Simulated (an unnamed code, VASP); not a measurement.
# Cu3I in VASP and in the unnamed code

```
CELL_PARAMETERS angstrom
4.05247 0.00000 0.00000
0.00000 4.05247 0.00000
0.00000 0.00000 4.05247
ATOMIC_POSITIONS crystal
Cu 0.00000 0.50000 0.50000
Cu 0.50000 0.00000 0.50000
Cu 0.50000 0.50000 0.00000
I 0.00000 0.00000 0.00000
```

Alike in both runs: functional PBE; k mesh 10 × 10 × 10; occupations gaussian, width 0.01 eV; no spin polarisation.

The unnamed code relaxed the structure, and its values are those at the end. VASP's run is a single point on that final structure, the one shown.

```csv
,VASP,unnamed code
version,VASP 6.6.1,unnamed code
potentials or method,"VASP PAW PBE potentials, release 64 (Cu, I)","scalar-relativistic, plane waves, PAW"
plane-wave cutoff (eV),520,420
valence electrons in the cell,40,74
```

```csv
,VASP,unnamed code,unnamed code less VASP
gap on the k mesh at the Fermi level (eV),none,none,-
pressure (GPa),0.1,0.0,-0.13
```

A gap of «none» marks a metal or a gap that the smearing closes. VASP's potentials hold 40 valence electrons a cell and the unnamed code's 74, so a difference there can come from the potentials and not from the codes.

Neither program's run includes spin-orbit coupling.

Time and hardware:

|  | VASP | unnamed code |
| --- | --- | --- |
| wall time | not given | 20 s |
| run on | 1 core | 1 thread |
| processor | Intel Xeon Platinum 8259CL (Skylake/Cascade Lake) | Intel Xeon 6975P-C (Granite Rapids) |
| launch command | `mpirun -np 1 vasp_std > vasp.out` | `dft run input.yaml --threads 1 --pin off --max-ram 2560MiB --backend cpu --events-out ev --progress --plain --runs-dir out` |

Each time is that of a single run on a shared host, so it is rough. The unnamed code's time covers its whole relaxation, of 4 steps. The unnamed code was a development build. These times show the scale of the cost.
